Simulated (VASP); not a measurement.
**Al2H3: single point with PBE**

Crystal: Al2H3.

```
Al H
1.0
    -2.69593   -0.34694   -0.01990
    -0.04503    0.77350   -6.69012
    -0.59398   -6.05807    0.86345
Al H
4 6
Direct
  0.76298 0.66249 0.52467
  0.45286 0.74859 0.14365
  0.60003 0.27114 0.84965
  0.86693 0.11733 0.31663
  0.72138 0.06565 0.60772
  0.03789 0.15456 0.97405
  0.15450 0.38128 0.74074
  0.48137 0.47360 0.08720
  0.60582 0.73686 0.83800
  0.81624 0.38850 0.41769
```

```json
{
 "Program": "VASP 6.6.1",
 "Task": "single point",
 "Functional": "PBE",
 "Potentials or basis": "VASP PAW PBE potentials, release 64 (Al, H)",
 "Cutoff": "520 eV",
 "k mesh": "6 × 4 × 4",
 "Occupations": "gaussian, width 0.2 eV",
 "Spin": "no spin polarisation",
 "Dipole correction": "no",
 "Further INCAR settings": "ALGO = Normal; EDIFF = 1e-06; NBANDS = 20"
}
```

The pressure is -0.1 GPa and the largest force is 0.010 eV/Å. The band gap on the k mesh is zero (bands 9 and 10 overlap by 0.64 eV).

Forces on the atoms (eV/Å):
```
Al   0.001  0.003 -0.003
Al   0.000 -0.004 -0.001
Al   0.000  0.000 -0.001
Al   0.001 -0.009 -0.003
H    0.000  0.003 -0.001
H   -0.001  0.005  0.001
H   -0.001 -0.003 -0.004
H    0.000  0.001  0.004
H    0.000  0.000  0.001
H   -0.001  0.004  0.008
```

Stress tensor (GPa, compression positive):
```
-0.17  0.01  0.00
 0.01 -0.20 -0.05
 0.00 -0.05 -0.01
```

Levels at points of the mesh, in eV from the Fermi level:
```
           k point  band 7  band 8  band 9  band 10  band 11  band 12
(0.00, 0.00, 0.00)   -4.97   -3.21   -1.04     1.95     2.73     3.22
(0.50, 0.00, 0.00)   -3.05   -2.83   -1.80    -0.36     1.04     1.39
(0.00, 0.50, 0.00)   -5.12   -3.36   -1.93     0.06     2.79     3.69
(0.50, 0.50, 0.00)   -3.07   -2.56   -1.54     0.07     1.14     1.70
(0.00, 0.00, 0.50)   -4.17   -2.38   -0.13     0.56     1.86     2.10
(0.50, 0.00, 0.50)   -3.05   -2.82   -1.80    -0.35     1.04     1.39
(0.00, 0.50, 0.50)   -3.11   -2.90   -0.83    -0.17     0.98     1.92
(0.50, 0.50, 0.50)   -3.08   -2.56   -1.54     0.06     1.15     1.70
```

It took 49 s on 1 thread of AMD EPYC 9R45 96-Core Processor (Zen 5) (shared host), peak memory 0.22 GiB.

Caveat: the k points lie up to 0.40 Å⁻¹ apart, too coarse for converged energies and pressures of a metal.
